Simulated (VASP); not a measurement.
**IrAu: single point with r2SCAN**

The system is IrAu.

```
CELL_PARAMETERS angstrom
4.03339 0.13631 0.06566
0.13631 4.07076 -0.00038
0.06205 -0.00036 3.81941
ATOMIC_POSITIONS crystal
Au 0.97299 0.46341 0.48291
Au 0.43806 0.99378 0.50527
Ir 0.99187 0.99822 0.98523
Ir 0.45686 0.48802 0.98366
```

```yaml
Program: VASP 6.6.1
Task: single point
Functional: r2SCAN
Potentials_or_basis: VASP PAW PBE potentials, release 64 (Au, Ir)
Cutoff: 550 eV
k_mesh: 5 × 5 × 5, shifted
Occupations: fermi-dirac, width 0.0579 eV
Spin: no spin polarisation
```

```
Pressure               : 8.1 GPa
Largest force          : 3.677 eV/Å
Band gap on the k mesh : zero (bands 20 and 21 overlap by 0.78 eV)
```

Forces on the atoms (eV/Å):
```
Au  -1.731  2.128  0.063
Au   3.136 -1.267 -1.443
Ir  -1.900 -0.856  0.973
Ir   0.495 -0.006  0.407
```

Stress tensor (GPa, compression positive):
```
 8.35 -4.23 -5.79
-4.23  5.37  0.01
-5.79  0.01 10.62
```

Levels at points of the mesh, in eV from the Fermi level:
```csv
k point,band 16,band 17,band 18,band 19,band 20,band 21,band 22,band 23,band 24,band 25
"(0.50, 0.50, 0.00)",-3.38,-2.23,-1.43,-1.09,-0.91,-0.45,0.18,1.96,3.23,10.58
```

Run time: 5.6 min on 1 thread of Intel Xeon 8481C, on a shared host, peak memory 0.26 GiB.

Caveat: the stress differs along the axes, from 5 to 11 GPa; the PAW data sets were made with another functional, which shifts forces and pressure a little; spin-orbit coupling is left out, which moves the levels of the heavy elements.
